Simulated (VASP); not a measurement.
# Na4CoSi (F-43m) in VASP: notebook

The runs below take Na4CoSi through single point, relaxation of cell and atoms, with PBE.

Program: VASP 6.6.1. These are calculated values, not measurements. Logs are shortened: lines on timing, memory, paths and dates and some standing lists are left out, and cuts for length are marked.

### Step 1. The cell of the first run

It takes space group F-43m (No. 216, cubic). Conventional cell: a = 7.412 Å, b = 7.412 Å, c = 7.412 Å, α = 90.00°, β = 90.00°, γ = 90.00°. Within 3.5 Å of Na (site symmetry 3m) lie 6 Na at 2.62 Å and 3 Co at 3.07 Å and 3 Si at 3.07 Å. Within 4.0 Å of Co (site symmetry -43m) lie 12 Na at 3.07 Å and 4 Si at 3.21 Å. Si (site symmetry -43m) has 12 Na at 3.07 Å and 4 Co at 3.21 Å within 4.0 Å.

### Step 2. Single point, PBE, collinear spin, ferromagnetic start

Input file INCAR:

```
SYSTEM = Na4CoSi
ALGO     = Normal         ! electronic algorithm
EDIFF    = 1E-6           ! SCF threshold, eV
ENCUT    = 520            ! plane-wave cutoff, eV
GGA      = PE             ! functional
ISIF     = 2              ! what is computed and relaxed
ISMEAR   = 0              ! smearing method
ISPIN    = 2              ! spin polarisation
LASPH    = .TRUE.         ! aspherical terms in the spheres
LCHARG   = .FALSE.        ! write CHGCAR
LMAXMIX  = 4              ! l up to which the mixer works
LORBIT   = 11             ! projections on sites
LREAL    = .FALSE.        ! projectors in reciprocal space
LWAVE    = .FALSE.        ! write WAVECAR
MAGMOM   = 0 0 0 0 3 0    ! initial moments
NBANDS   = 34             ! bands
NELM     = 150            ! most SCF steps
PREC     = Accurate       ! precision mode
SIGMA    = 0.1            ! smearing width, eV
```

Input file KPOINTS:

```
k-points
0
G
  4 4 4
  0 0 0
```

Input file POSCAR:

```
Na4CoSi
1.0
    0.0000000000      3.7058059875      3.7058059875
    3.7058059875      0.0000000000      3.7058059875
    3.7058059875      3.7058059875      0.0000000000
Na Co Si
4 1 1
Direct
    0.3750000000      0.8750000000      0.3750000000
    0.3750000000      0.3750000000      0.8750000000
    0.3750000000      0.3750000000      0.3750000000
    0.8750000000      0.3750000000      0.3750000000
    0.0000000000      0.0000000000      0.0000000000
    0.7500000000      0.7500000000      0.7500000000
```

Potentials or basis: VASP PAW PBE potentials, release 64 (Na_pv, Co, Si).

On the command line:

```sh
cat potpaw_PBE.64/Na_pv/POTCAR potpaw_PBE.64/Co/POTCAR potpaw_PBE.64/Si/POTCAR > POTCAR
mpirun -np 1 vasp_std > vasp.out
```

OUTCAR:

```text
SYSTEM = Na4CoSi
   EDIFF = 1E-6
   ENCUT = 520
   GGA = PE
   ISIF = 2
   ISMEAR = 0
   ISPIN = 2
   LASPH = .TRUE.
   LORBIT = 11
   LREAL = .FALSE.
   NELM = 150
   PREC = Accurate

 ion  position               nearest neighbor table
   1  0.375  0.875  0.375-   3 2.62   2 2.62   2 2.62   3 2.62   4 2.62   4 2.62
   2  0.375  0.375  0.875-   3 2.62   1 2.62   3 2.62   4 2.62   1 2.62   4 2.62
   3  0.375  0.375  0.375-   1 2.62   2 2.62   4 2.62   2 2.62   1 2.62   4 2.62
   4  0.875  0.375  0.375-   3 2.62   2 2.62   1 2.62   1 2.62   2 2.62   3 2.62
   5  0.000  0.000  0.000-
   6  0.750  0.750  0.750-

  LATTYP: Found a face centered cubic cell.
 ALAT       =     7.4116119750

  Lattice vectors:

 A1 = (   0.0000000000,   3.7058059875,   3.7058059875)
 A2 = (   3.7058059875,   0.0000000000,   3.7058059875)
 A3 = (   3.7058059875,   3.7058059875,   0.0000000000)

Analysis of symmetry for initial positions (statically):
=====================================================================
 Subroutine PRICEL returns:
 Original cell was already a primitive cell.

 Routine SETGRP: Setting up the symmetry group for a
 face centered cubic supercell.

 Subroutine GETGRP returns: Found 24 space group operations
 (whereof 24 operations were pure point group operations)
 out of a pool of 48 trial point group operations.

The static configuration has the point symmetry T_d .

Analysis of symmetry for dynamics (positions and initial velocities):
=====================================================================
 Subroutine PRICEL returns:
 Original cell was already a primitive cell.

 Routine SETGRP: Setting up the symmetry group for a
 face centered cubic supercell.

 Subroutine GETGRP returns: Found 24 space group operations
 (whereof 24 operations were pure point group operations)
 out of a pool of 48 trial point group operations.

The dynamic configuration has the point symmetry T_d .

Analysis of structural, dynamic, and magnetic symmetry:
=====================================================================
 Subroutine PRICEL returns:
 Original cell was already a primitive cell.

 Routine SETGRP: Setting up the symmetry group for a
 face centered cubic supercell.

 Subroutine GETGRP returns: Found 24 space group operations
 (whereof 24 operations were pure point group operations)
 out of a pool of 48 trial point group operations.

The overall configuration has the point symmetry T_d .

 Subroutine INISYM returns: Found 24 space group operations
 (whereof 24 operations are pure point group operations),
 and found     1 'primitive' translations

----------------------------------------------------------------------------------------

                                     Primitive cell

  volume of cell :     101.7837

  direct lattice vectors                    reciprocal lattice vectors
     0.000000000  3.705805987  3.705805987    -0.134923415  0.134923415  0.134923415
     3.705805987  0.000000000  3.705805987     0.134923415 -0.134923415  0.134923415
     3.705805987  3.705805987  0.000000000     0.134923415  0.134923415 -0.134923415

  length of vectors
     5.240801087  5.240801087  5.240801087     0.233694210  0.233694210  0.233694210

  position of ions in fractional coordinates (direct lattice)
     0.375000000  0.875000000  0.375000000
     0.375000000  0.375000000  0.875000000
     0.375000000  0.375000000  0.375000000
     0.875000000  0.375000000  0.375000000
     0.000000000  0.000000000  0.000000000
     0.750000000  0.750000000  0.750000000

  ion indices of the primitive-cell ions
   primitive index   ion index
                 1           1
                 2           2
                 3           3
                 4           4
                 5           5
                 6           6

----------------------------------------------------------------------------------------

 KPOINTS: k-points

Automatic generation of k-mesh.
 Grid dimensions read from file:
 generate k-points for:    4    4    4

 Generating k-lattice:

  Cartesian coordinates                     Fractional coordinates (reciprocal lattice)
    -0.033730854  0.033730854  0.033730854     0.250000000  0.000000000  0.000000000
     0.033730854 -0.033730854  0.033730854     0.000000000  0.250000000  0.000000000
     0.033730854  0.033730854 -0.033730854     0.000000000  0.000000000  0.250000000

  Length of vectors
     0.058423553  0.058423553  0.058423553

  Shift w.r.t. Gamma in fractional coordinates (k-lattice)
     0.000000000  0.000000000  0.000000000

 Subroutine IBZKPT returns following result:
 ===========================================

 Found      8 irreducible k-points:

 Following reciprocal coordinates:
            Coordinates               Weight
  0.000000  0.000000  0.000000      1.000000
  0.250000  0.000000  0.000000      8.000000
  0.500000  0.000000  0.000000      4.000000
  0.250000  0.250000  0.000000      6.000000
  0.500000  0.250000  0.000000     24.000000
 -0.250000  0.250000  0.000000     12.000000
  0.500000  0.500000  0.000000      3.000000
 -0.250000  0.500000  0.250000      6.000000
   k-points           NKPTS =      8   k-points in BZ     NKDIM =      8   number of bands    NBANDS=     34
   number of dos      NEDOS =    301   number of ions     NIONS =      6
   total plane-waves  NPLWV =  64000
   dimension x,y,z NGX =    40 NGY =   40 NGZ =   40
   dimension x,y,z NGXF=    80 NGYF=   80 NGZF=   80
   ions per type =               4   1   1
   NGX,Y,Z   is equivalent  to a cutoff of  12.69, 12.69, 12.69 a.u.
   NGXF,Y,Z  is equivalent  to a cutoff of  25.38, 25.38, 25.38 a.u.
 SYSTEM =  Na4CoSi
   PREC   = accura    normal or accurate (medium, high low for compatibility)
   ISTART =      0    job   : 0-new  1-cont  2-samecut
   ICHARG =      2    charge: 1-file 2-atom 10-const
   ISPIN  =      2    spin polarized calculation?
   LNONCOLLINEAR =      F non collinear calculations
   LSORBIT =      F    spin-orbit coupling
   LASPH  =      T    aspherical Exc in radial PAW
   ENCUT  =  520.0 eV  38.22 Ry    6.18 a.u.   9.74  9.74  9.74*2*pi/ulx,y,z
   NELM   =    150;   NELMIN=  2; NELMDL= -5     # of ELM steps
   EDIFF  = 0.1E-05   stopping-criterion for ELM
   LREAL  =      F    real-space projection
   EDIFFG = 0.1E-04   stopping-criterion for IOM
   NSW    =      0    number of steps for IOM
   IBRION =     -1    ionic relax: 0-MD 1-quasi-New 2-CG
   NFREE  =      0    steps in history (QN), initial steepest desc. (CG)
   ISIF   =      2    stress and relaxation
   ISYM   =      2    0-nonsym 1-usesym 2-fastsym
   POTIM  = 0.5000    time-step for ionic-motion
   TEBEG  =    0.0;   TEEND  =   0.0 temperature during run
   PSTRESS=    0.0 pullay stress
   NELECT =      41.0000    total number of electrons
   NUPDOWN=      -1.0000    fix difference up-down
   EMIN   =  10.00;   EMAX   =-10.00  energy-range for DOS
   EFERMI =   0.00;   METHOD = LEGACY
   ISMEAR =     0;   SIGMA  =   0.10  broadening in eV -4-tet -1-fermi 0-gaus
   EFERMI_NEDOS =   21; number of points for ismear=-14 and -15
   IALGO  =     38    algorithm
   IMIX   =      4    mixing-type and parameters
     AMIX     =   0.40;   BMIX     =  1.00
     AMIX_MAG =   1.60;   BMIX_MAG =  1.00
  volume/ion in A,a.u.               =      16.96       114.48
  Fermi-wavevector in a.u.,A,eV,Ry     =   1.209048  2.284769 19.888947  1.461796
  Thomas-Fermi vector in A             =   2.344637
   LORBIT       =     11    0 simple, 1 ext, 2 COOP (PROOUT), +10 PAW based schemes
   GGA     = PE    functional components
   LHFCALC =     F    Hartree Fock is set to
   AEXX    =    0.0000 exact exchange contribution
   IVDW    =     0    specifies the selected vdW correction
   LEPSILON=     F    determine dielectric tensor
   LRPA    =     F    only Hartree local field effects (RPA)
 spin polarized calculation
 Gauss-broadening in eV      SIGMA  =   0.10
  energy-cutoff  :      520.00
  volume of cell :      101.78
 maximum number of plane-waves:      2764
 NGX is ok and might be reduce to    40

 number of electron      41.0000037 magnetization       1.4721930

 Free energy of the ion-electron system (eV)
  ---------------------------------------------------
  ext. energy  EPLUGINS =         0.00000000
  ---------------------------------------------------
  free energy    TOTEN  =       -12.49414966 eV

  energy without entropy =      -12.46165017  energy(sigma->0) =      -12.47789991

 E-fermi :   4.5694     XC(G=0):  -9.5667

 val. band max:        4.5604298149   @ k =   0.5000   0.2500   0.0000
 cond. band min:       4.6132626900   @ k =  -0.2500   0.2500   0.0000
 fundamental gap:      0.0528328751
 Fermi energy:         4.5693690014

 spin component 1

 k-point     1 :       0.0000    0.0000    0.0000
  band No.  band energies     occupation
      1     -21.4449      1.00000
      2     -20.9613      1.00000
      3     -20.9613      1.00000
      4     -20.9613      1.00000
      5     -20.7636      1.00000
      6     -20.7636      1.00000
[... 24 lines left out ...]
     31      10.0033      0.00000
     32      10.0033      0.00000

 k-point     2 :       0.2500    0.0000    0.0000
  band No.  band energies     occupation
      1     -21.3811      1.00000
      2     -20.9619      1.00000
      3     -20.9356      1.00000
      4     -20.9356      1.00000
      5     -20.7477      1.00000
      6     -20.7477      1.00000
[... 202 lines left out ...]
 k-point     8 :      -0.2500    0.5000    0.2500
  band No.  band energies     occupation
      1     -21.1453      1.00000
      2     -21.1403      1.00000
      3     -20.8490      1.00000
      4     -20.8477      1.00000
      5     -20.7497      1.00000
      6     -20.7489      1.00000
[... 24 lines left out ...]
     31      12.5870      0.00000
     32      13.3176      0.00000
 Fermi energy:         4.5693690014

 spin component 2

 k-point     1 :       0.0000    0.0000    0.0000
  band No.  band energies     occupation
      1     -21.4631      1.00000
      2     -20.9727      1.00000
      3     -20.9727      1.00000
      4     -20.9727      1.00000
      5     -20.7714      1.00000
      6     -20.7714      1.00000
[... 24 lines left out ...]
     31      10.0336      0.00000
     32      10.0336      0.00000

 k-point     2 :       0.2500    0.0000    0.0000
  band No.  band energies     occupation
      1     -21.3988      1.00000
      2     -20.9741      1.00000
      3     -20.9471      1.00000
      4     -20.9471      1.00000
      5     -20.7555      1.00000
      6     -20.7555      1.00000
[... 202 lines left out ...]
 k-point     8 :      -0.2500    0.5000    0.2500
  band No.  band energies     occupation
      1     -21.1588      1.00000
      2     -21.1578      1.00000
      3     -20.8601      1.00000
      4     -20.8597      1.00000
      5     -20.7580      1.00000
      6     -20.7576      1.00000
[... 24 lines left out ...]
     31      12.6267      0.00000
     32      13.3622      0.00000
 [bands above 32 left out]

------------------------ aborting loop because EDIFF is reached ----------------------------------------

  FORCE on cell =-STRESS in cart. coord.  units (eV):
  Direction    XX          YY          ZZ          XY          YZ          ZX
  --------------------------------------------------------------------------------------
  -------------------------------------------------------------------------------------
  Total        5.2733162      5.2733162      5.2733162     -0.0000000     -0.0000000     -0.0000000
  in kB       83.0073147     83.0073147     83.0073147     -0.0000000     -0.0000000     -0.0000000
  external PRESSURE =      83.0073147 kB  Pullay stress =       0.0000000 kB

 VOLUME and BASIS-vectors are now :
 -----------------------------------------------------------------------------
  energy-cutoff  :      520.00
  volume of cell :      101.78
      direct lattice vectors                 reciprocal lattice vectors
     0.000000000  3.705805987  3.705805987    -0.134923415  0.134923415  0.134923415
     3.705805987  0.000000000  3.705805987     0.134923415 -0.134923415  0.134923415
     3.705805987  3.705805987  0.000000000     0.134923415  0.134923415 -0.134923415

 POSITION                                       TOTAL-FORCE (eV/Angst)
 -----------------------------------------------------------------------------------
      4.63226      2.77935      4.63226        -0.011122      0.011122     -0.011122
      4.63226      4.63226      2.77935        -0.011122     -0.011122      0.011122
      2.77935      2.77935      2.77935         0.011122      0.011122      0.011122
      2.77935      4.63226      4.63226         0.011122     -0.011122     -0.011122
      0.00000      0.00000      0.00000         0.000000     -0.000000      0.000000
      5.55871      5.55871      5.55871         0.000000     -0.000000      0.000000
 -----------------------------------------------------------------------------------
    total drift:                                0.000001      0.000001      0.000000

  FREE ENERGIE OF THE ION-ELECTRON SYSTEM (eV)
  ---------------------------------------------------
  free  energy   TOTEN  =       -12.4941496591 eV

  energy  without entropy=      -12.4616501655  energy(sigma->0) =      -12.47789991

 total charge

# of ion       s       p       d       tot
------------------------------------------
    1        0.144   6.013   0.000   6.157
    2        0.144   6.013   0.000   6.157
    3        0.144   6.013   0.000   6.157
    4        0.144   6.013   0.000   6.157
    5        0.378   0.173   7.299   7.850
    6        0.807   0.760   0.000   1.567
--------------------------------------------------
tot          1.759  24.985   7.299  34.043

 magnetization (x)

# of ion       s       p       d       tot
------------------------------------------
    1       -0.009  -0.004   0.000  -0.012
    2       -0.009  -0.004   0.000  -0.012
    3       -0.009  -0.004   0.000  -0.012
    4       -0.009  -0.004   0.000  -0.012
    5        0.001   0.012   1.479   1.492
    6        0.016   0.037   0.000   0.053
--------------------------------------------------
tot         -0.018   0.034   1.479   1.495
```

It took 47 s on 1 thread of AMD EPYC 9R45 (Zen 5), shared host; peak memory 0.27 GiB.

Results:

- Free energy: -12.4941 eV
- Pressure: 8.3 GPa
- Net moment: 1.47 μB per cell
- Site moments: Na -0.01; Co +1.49; Si +0.05 μB
- Valence electrons inside the program's atomic spheres: Na 6.16; Co 7.85; Si 1.57

Levels at points of the mesh, in eV from the Fermi level:
Spin up:
| k point | band 17 | band 18 | band 19 | band 20 | band 21 | band 22 | band 23 | band 24 | band 25 | band 26 |
| --- | --- | --- | --- | --- | --- | --- | --- | --- | --- | --- |
| (0.00, 0.00, 0.00) | -1.41 | -1.41 | -1.24 | -0.06 | -0.06 | -0.06 | 1.84 | 1.84 | 1.84 | 2.42 |
| (0.50, 0.00, 0.00) | -1.80 | -1.47 | -1.47 | -0.62 | -0.62 | -0.40 | 2.11 | 2.11 | 2.17 | 3.73 |
| (0.50, 0.50, 0.00) | -2.03 | -1.58 | -1.58 | -1.58 | -1.35 | -0.09 | 0.18 | 4.22 | 4.67 | 4.67 |
Spin down:
```csv
k point,band 15,band 16,band 17,band 18,band 19,band 20,band 21,band 22,band 23,band 24
"(0.00, 0.00, 0.00)",-1.37,-1.37,-1.22,-0.55,-0.55,0.82,0.82,0.82,1.88,1.88
"(0.50, 0.00, 0.00)",-1.46,-1.46,-0.78,-0.43,-0.42,0.13,0.13,0.22,2.14,2.29
"(0.50, 0.50, 0.00)",-1.87,-1.87,-1.42,-1.00,-0.45,-0.09,-0.09,0.62,0.81,4.32
```

Caveat: the k points lie up to 0.37 Å⁻¹ apart.

### Step 3. Single point, PBE, collinear spin, ferromagnetic start

This run uses another cell than the first one, of 22.27 Å³/atom.

Input file INCAR:

```
PREC     = Accurate       # precision mode
ENCUT    = 520            # plane-wave cutoff, eV
EDIFF    = 1E-6           # SCF threshold, eV
ISMEAR   = 0              # smearing method
SIGMA    = 0.1            # smearing width, eV
LREAL    = False          # projectors in reciprocal space
LASPH    = True           # aspherical terms in the spheres
NELM     = 150            # most SCF steps
ALGO     = Fast           # electronic algorithm
ISIF     = 2              # what is computed and relaxed
LWAVE    = False          # write WAVECAR
LCHARG   = False          # write CHGCAR
ISPIN    = 2              # spin polarisation
MAGMOM   = 0 0 0 0 1.68 0 # initial moments
LORBIT   = 11             # projections on sites
LMAXMIX  = 4              # l up to which the mixer works
GGA      = PE             # functional
NBANDS   = 34             # bands
```

Input file KPOINTS:

```
Automatic mesh
0
Gamma
  4 4 4
```

Input file POSCAR:

```
Na4CoSi
1.0
    0.0000000000      4.0576977822      4.0576977822
    4.0576977822      0.0000000000      4.0576977822
    4.0576977822      4.0576977822      0.0000000000
Na Co Si
4 1 1
Direct
    0.3757690218      0.8726929345      0.3757690218
    0.3757690218      0.3757690218      0.8726929345
    0.3757690218      0.3757690218      0.3757690218
    0.8726929345      0.3757690218      0.3757690218
    0.0000000000      0.0000000000      0.0000000000
    0.7500000000      0.7500000000      0.7500000000
```

Potentials or basis: VASP PAW PBE potentials, release 64 (Na_pv, Co, Si).

On the command line:

```sh
cat potpaw_PBE.64/Na_pv/POTCAR potpaw_PBE.64/Co/POTCAR potpaw_PBE.64/Si/POTCAR > POTCAR
mpirun -np 1 vasp_std > vasp.out
```

Run time: 1.8 min. Hardware: 1 thread of AMD EPYC 9R45 (Zen 5), shared host; peak memory 0.39 GiB.

The run converged. Its results:

```yaml
Free_energy: -13.1528 eV
Pressure: 0.1 GPa
Largest_force: 0.062 eV/Å
Net_moment: 2.25 μB per cell
Site_moments: Na +0.00; Co +2.01; Si +0.04 μB
Valence_electrons_inside_the_program's_atomic_spheres: Na 6.11; Co 7.68; Si 1.51
```

Forces on the atoms (eV/Å):
```
Na   0.036 -0.036  0.036
Na   0.036  0.036 -0.036
Na  -0.036 -0.036 -0.036
Na  -0.036  0.036  0.036
Co   0.000  0.000  0.000
Si   0.000  0.000  0.000
```

Levels at points of the mesh, in eV from the Fermi level:
Spin up:
```tsv
k point	band 20	band 21	band 22	band 23	band 24	band 25
(0.00, 0.00, 0.00)	-0.19	-0.19	-0.19	1.57	1.73	1.73
(0.50, 0.00, 0.00)	-0.88	-0.59	-0.59	1.47	1.83	1.83
(0.50, 0.50, 0.00)	-1.40	-1.40	-0.60	-0.23	3.12	3.90
```
Spin down:
```csv
k point,band 15,band 16,band 17,band 18,band 19,band 20,band 21,band 22,band 23,band 24
"(0.00, 0.00, 0.00)",-0.90,-0.90,-0.90,-0.64,-0.64,0.68,0.68,0.68,1.86,1.86
"(0.50, 0.00, 0.00)",-1.05,-1.05,-0.79,-0.47,-0.47,0.06,0.19,0.19,1.61,2.04
"(0.50, 0.50, 0.00)",-1.36,-1.36,-1.18,-0.89,-0.59,0.01,0.01,0.30,0.50,3.34
```

(Part 1 of 2 ends here.)
